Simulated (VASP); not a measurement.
Input of a VASP 6.6.1 run:

File INCAR:

```
PREC = Accurate
ENCUT = 500
EDIFF = 1E-6
ISMEAR = -1
SIGMA = 0.1
LREAL = F
LASPH = T
NELM = 120
ALGO = Normal
ISIF = 2
LWAVE = F
LCHARG = F
GGA = RP
NBANDS = 48
GGA_COMPAT = F
```

KPOINTS

```
regular mesh
0
Gamma
  5 5 5
```

Contents of POSCAR:

```
Mn2V
1.0
    0.0000000000      3.3174920000      3.3174920000
    3.3174920000      0.0000000000      3.3174920000
    3.3174920000      3.3174920000      0.0000000000
V Mn
2 4
Direct
    0.0000000000      0.0000000000      0.0000000000
    0.2500000000      0.2500000000      0.2500000000
    0.6250000000      0.6250000000      0.6250000000
    0.1250000000      0.6250000000      0.6250000000
    0.6250000000      0.6250000000      0.1250000000
    0.6250000000      0.1250000000      0.6250000000
```

Potentials or basis: VASP PAW PBE potentials, release 64 (V_sv, Mn_pv).

Launch:

```console
$ cat potpaw_PBE.64/V_sv/POTCAR potpaw_PBE.64/Mn_pv/POTCAR > POTCAR
$ mpirun -np 1 vasp_std > vasp.out
```

Problem. What does it give for the band gap on the k mesh?

Solution. Zero (bands 39 and 40 overlap by 0.30 eV).

Problem. Predict the pressure.

Solution. -1.8 GPa.

Caveat: the PAW data sets were made with another functional, which shifts forces and pressure a little; the run has no spin polarisation. Spin polarisation is off, so any magnetic state and its effect on volume and gap are missing.

Run time: the RPBE single point behind this (6 atoms in its input) took 73 s on one MPI rank of Intel Xeon 8481C. The host was shared with other jobs.
